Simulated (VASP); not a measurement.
# In2O3 (F222) in VASP: single point with PBE

Aim: the single point of In2O3 with PBE.

Everything below comes from runs of VASP 6.6.1. Logs are shortened: lines on timing, memory, paths and dates and some standing lists are left out, and cuts for length are marked.

### Step 1. The cell of the first run

It takes space group F222 (No. 22, orthorhombic). The conventional cell has a = 6.833 Å, b = 7.092 Å, c = 7.632 Å, α = 90.00°, β = 90.00°, γ = 90.00°. In (site symmetry 2) has 10 O at 2.60 to 3.47 Å and 3 In at 2.64 to 3.54 Å within 3.6 Å. Within 2.2 Å of O (site symmetry 2) lie 1 O at 1.66 Å. O (site symmetry 222) has 2 O at 1.66 Å within 2.2 Å.

The cell was generated, and may not be a known phase.

### Step 2. Single point, PBE, collinear spin, ferromagnetic start

INCAR reads:

```
PREC = Accurate
ENCUT = 520
EDIFF = 1E-7
ISMEAR = 0
SIGMA = 0.1
LREAL = F
LASPH = T
NELM = 150
ALGO = Normal
ISIF = 2
LWAVE = F
LCHARG = F
ISPIN = 2
MAGMOM = 0 0 1 1 1
LORBIT = 11
GGA = PE
NBANDS = 34
```

KPOINTS reads:

```
Automatic mesh
0
Gamma
  4 4 4
```

POSCAR reads:

```
In2O3
1.0
    0.0000000000      3.5462167900      3.8160729900
    3.4163034200      0.0000000000      3.8160729900
    3.4163034200      3.5462167900      0.0000000000
In O
2 3
Direct
    0.4358724500      0.0641275500      0.4358724500
    0.0641275500      0.4358724500      0.0641275500
    0.7344899100      0.2655100900      0.7344899100
    0.2655100900      0.7344899100      0.2655100900
    0.5000000000      0.5000000000      0.5000000000
```

Potentials or basis: VASP PAW PBE potentials, release 64 (In_d, O).

Started as:

```bash
cat potpaw_PBE.64/In_d/POTCAR potpaw_PBE.64/O/POTCAR > POTCAR
mpirun -np 1 vasp_std > vasp.out
```

OUTCAR:

```text
PREC = Accurate
   ENCUT = 520
   EDIFF = 1E-7
   ISMEAR = 0
   LREAL = F
   LASPH = T
   NELM = 150
   ISIF = 2
   ISPIN = 2
   LORBIT = 11
   GGA = PE

 ion  position               nearest neighbor table
   1  0.436  0.064  0.436-   5 2.60   5 2.60   2 2.64   4 2.83   4 2.83   3 2.93   3 2.93   2 3.54
                             2 3.54   2 3.92   2 3.92
   2  0.064  0.436  0.064-   5 2.60   5 2.60   1 2.64   3 2.83   3 2.83   4 2.93   4 2.93   1 3.54
                             1 3.54   1 3.92   1 3.92
   3  0.734  0.266  0.734-   5 1.66   2 2.83   2 2.83   1 2.93   1 2.93
   4  0.266  0.734  0.266-   5 1.66   1 2.83   1 2.83   2 2.93   2 2.93
   5  0.500  0.500  0.500-   3 1.66   4 1.66   2 2.60   1 2.60   2 2.60   1 2.60

  LATTYP: Found a face centered orthorhombic cell.
 ALAT       =     6.8326068400
 B/A-ratio  =     1.0380274683
 C/A-ratio  =     1.1170181687

  Lattice vectors:

 A1 = (   0.0000000000,   3.5462167900,   3.8160729900)
 A2 = (   3.4163034200,   0.0000000000,   3.8160729900)
 A3 = (   3.4163034200,   3.5462167900,   0.0000000000)

Analysis of symmetry for initial positions (statically):
=====================================================================
 Subroutine PRICEL returns:
 Original cell was already a primitive cell.

 Routine SETGRP: Setting up the symmetry group for a
 face centered orthorhombic supercell.

 Subroutine GETGRP returns: Found  4 space group operations
 (whereof  4 operations were pure point group operations)
 out of a pool of  8 trial point group operations.

The static configuration has the point symmetry D_2 .

Analysis of symmetry for dynamics (positions and initial velocities):
=====================================================================
 Subroutine PRICEL returns:
 Original cell was already a primitive cell.

 Routine SETGRP: Setting up the symmetry group for a
 face centered orthorhombic supercell.

 Subroutine GETGRP returns: Found  4 space group operations
 (whereof  4 operations were pure point group operations)
 out of a pool of  8 trial point group operations.

The dynamic configuration has the point symmetry D_2 .

Analysis of structural, dynamic, and magnetic symmetry:
=====================================================================
 Subroutine PRICEL returns:
 Original cell was already a primitive cell.

 Routine SETGRP: Setting up the symmetry group for a
 face centered orthorhombic supercell.

 Subroutine GETGRP returns: Found  4 space group operations
 (whereof  4 operations were pure point group operations)
 out of a pool of  8 trial point group operations.

The overall configuration has the point symmetry D_2 .
[... 132 lines left out ...]
  volume of cell :       92.46
 maximum number of plane-waves:      2518
 NGX is ok and might be reduce to    40
   NGX = 19   NGY = 19   NGZ = 19

 number of electron      44.0000000 magnetization       3.0000000

 number of electron      43.9999993 magnetization      -1.0129725

 Free energy of the ion-electron system (eV)
  ---------------------------------------------------
  ext. energy  EPLUGINS =         0.00000000
  ---------------------------------------------------
  free energy    TOTEN  =       -18.19601669 eV

  energy without entropy =      -18.18063645  energy(sigma->0) =      -18.18832657

 E-fermi :   3.4559     XC(G=0):  -9.4552

 val. band max:        3.3950480899   @ k =   0.2500   0.0000   0.2500
 cond. band min:       3.4583438330   @ k =  -0.2500   0.5000   0.2500
 fundamental gap:      0.0632957431
 Fermi energy:         3.4558808420

 spin component 1

 k-point     1 :       0.0000    0.0000    0.0000
  band No.  band energies     occupation
      1     -16.6324      1.00000
      2     -13.2242      1.00000
      3     -11.2110      1.00000
      4     -10.9263      1.00000
      5     -10.8055      1.00000
      6     -10.7667      1.00000
[... 655 lines left out ...]
     33      16.1810      0.00000
     34      16.2995      0.00000
 Fermi energy:         3.4558808420

 spin component 2

 k-point     1 :       0.0000    0.0000    0.0000
  band No.  band energies     occupation
      1     -16.9184      1.00000
      2     -14.0382      1.00000
      3     -11.5436      1.00000
      4     -11.0824      1.00000
      5     -10.8125      1.00000
      6     -10.7739      1.00000
[... 655 lines left out ...]
     33      16.1784      0.00000
     34      16.2462      0.00000

------------------------ aborting loop because EDIFF is reached ----------------------------------------

  FORCE on cell =-STRESS in cart. coord.  units (eV):
  Direction    XX          YY          ZZ          XY          YZ          ZX
  --------------------------------------------------------------------------------------
  -------------------------------------------------------------------------------------
  Total       -2.6549019      6.1601933     -5.1465658      0.0000000      0.0000000      0.0000000
  in kB      -46.0034791    106.7422955    -89.1784107      0.0000000      0.0000000      0.0000000
  external PRESSURE =      -9.4798648 kB  Pullay stress =       0.0000000 kB

 VOLUME and BASIS-vectors are now :
 -----------------------------------------------------------------------------
  energy-cutoff  :      520.00
  volume of cell :       92.46
      direct lattice vectors                 reciprocal lattice vectors
     0.000000000  3.546216790  3.816072990    -0.146357024  0.140995328  0.131024748
     3.416303420  0.000000000  3.816072990     0.146357024 -0.140995328  0.131024748
     3.416303420  3.546216790  0.000000000     0.146357024  0.140995328 -0.131024748

 POSITION                                       TOTAL-FORCE (eV/Angst)
 -----------------------------------------------------------------------------------
      1.70815      3.09140      1.90804         0.000000      1.665073     -0.000000
      1.70815      0.45482      1.90804         0.000000     -1.665073     -0.000000
      3.41630      5.20932      3.81607         0.000000      2.246151     -0.000000
      3.41630      1.88311      3.81607         0.000000     -2.246151     -0.000000
      3.41630      3.54622      3.81607        -0.000000      0.000000      0.000000
 -----------------------------------------------------------------------------------
    total drift:                                0.000000      0.000000      0.000000

  FREE ENERGIE OF THE ION-ELECTRON SYSTEM (eV)
  ---------------------------------------------------
  free  energy   TOTEN  =       -18.1960166915 eV

  energy  without entropy=      -18.1806364519  energy(sigma->0) =      -18.18832657

 total charge

# of ion       s       p       d       tot
------------------------------------------
    1        1.045   0.268   9.878  11.191
    2        1.045   0.268   9.878  11.191
    3        1.609   3.153   0.000   4.762
    4        1.609   3.153   0.000   4.762
    5        1.634   3.141   0.000   4.775
--------------------------------------------------
tot          6.941   9.984  19.755  36.680

 magnetization (x)

# of ion       s       p       d       tot
------------------------------------------
    1       -0.028   0.011  -0.000  -0.017
    2       -0.028   0.011  -0.000  -0.017
    3       -0.004  -0.431   0.000  -0.435
    4       -0.004  -0.431   0.000  -0.435
    5       -0.030   0.044   0.000   0.015
--------------------------------------------------
tot         -0.094  -0.795  -0.000  -0.890
```

OSZICAR:

```text
N       E                     dE             d eps       ncg     rms          rms(c)
DAV:   1     0.496698447400E+03    0.49670E+03   -0.20482E+04  2474   0.163E+03
DAV:   2     0.563232085722E+02   -0.44038E+03   -0.40591E+03  2608   0.435E+02
DAV:   3    -0.174667757374E+02   -0.73790E+02   -0.70119E+02  2882   0.172E+02
DAV:   4    -0.215204636908E+02   -0.40537E+01   -0.40032E+01  2790   0.426E+01
DAV:   5    -0.216537694896E+02   -0.13331E+00   -0.13325E+00  3286   0.799E+00    0.160E+01
DAV:   6    -0.200138075541E+02    0.16400E+01   -0.50300E+01  3704   0.290E+01    0.136E+01
DAV:   7    -0.183109844378E+02    0.17028E+01   -0.13034E+01  3532   0.161E+01    0.414E+00
DAV:   8    -0.181434879771E+02    0.16750E+00   -0.14840E+00  2546   0.554E+00    0.204E+00
DAV:   9    -0.181393364240E+02    0.41516E-02   -0.23735E-01  2828   0.250E+00    0.183E+00
DAV:  10    -0.181839369057E+02   -0.44600E-01   -0.13686E-01  2834   0.169E+00    0.138E+00
DAV:  11    -0.181966800790E+02   -0.12743E-01   -0.48437E-02  3088   0.112E+00    0.855E-01
DAV:  12    -0.181964279914E+02    0.25209E-03   -0.92213E-03  3030   0.542E-01    0.510E-01
DAV:  13    -0.181958484253E+02    0.57957E-03   -0.29077E-03  2964   0.285E-01    0.164E-01
DAV:  14    -0.181959957406E+02   -0.14732E-03   -0.92047E-04  3030   0.192E-01    0.445E-02
DAV:  15    -0.181960106739E+02   -0.14933E-04   -0.13058E-04  2984   0.654E-02    0.290E-02
DAV:  16    -0.181960157894E+02   -0.51156E-05   -0.20573E-05  3068   0.296E-02    0.149E-02
DAV:  17    -0.181960166578E+02   -0.86836E-06   -0.42607E-06  2946   0.118E-02    0.656E-03
DAV:  18    -0.181960166915E+02   -0.33733E-07   -0.65678E-07  2742   0.430E-03
   1 F= -.18196017E+02 E0= -.18188327E+02  d E =-.153802E-01  mag=    -1.0124
```

stdout:

```text
POSCAR found type information on POSCAR InO
 POSCAR found :  2 types and       5 ions
 scaLAPACK will be used
 LDA part: xc-table for (Slater+PW92), standard interpolation
 POSCAR, INCAR and KPOINTS ok, starting setup
 FFT: planning ... GRIDC
 FFT: planning ... GRID_SOFT
 FFT: planning ... GRID
 WAVECAR not read
 entering main loop
```

It took 3.8 min on 1 thread of Intel Xeon Platinum 8488C (Sapphire Rapids), shared host; peak memory 0.32 GiB.

Results:

| Quantity | Value |
| --- | --- |
| Free energy | -18.1960 eV |
| Pressure | -0.9 GPa |
| Largest force | 2.246 eV/Å |
| Net moment | -1.01 μB per cell |
| Site moments | In -0.02; O -0.43, +0.01 (each value once) μB |
| Valence electrons inside the program's atomic spheres | In 11.19; O 4.76, 4.78 (each value once) |

Forces on the atoms (eV/Å):
```
In   0.000  1.665  0.000
In   0.000 -1.665  0.000
O    0.000  2.246  0.000
O    0.000 -2.246  0.000
O    0.000  0.000  0.000
```

Stress tensor (GPa, compression positive):
```
-4.60  0.00  0.00
 0.00 10.67  0.00
 0.00  0.00 -8.92
```

Caveat: the k points lie up to 0.38 Å⁻¹ apart; spin-orbit coupling is left out, which moves the levels of the heavy elements; forces of over 1 eV/Å act on the atoms, so gaps and moduli don't describe the material at rest.
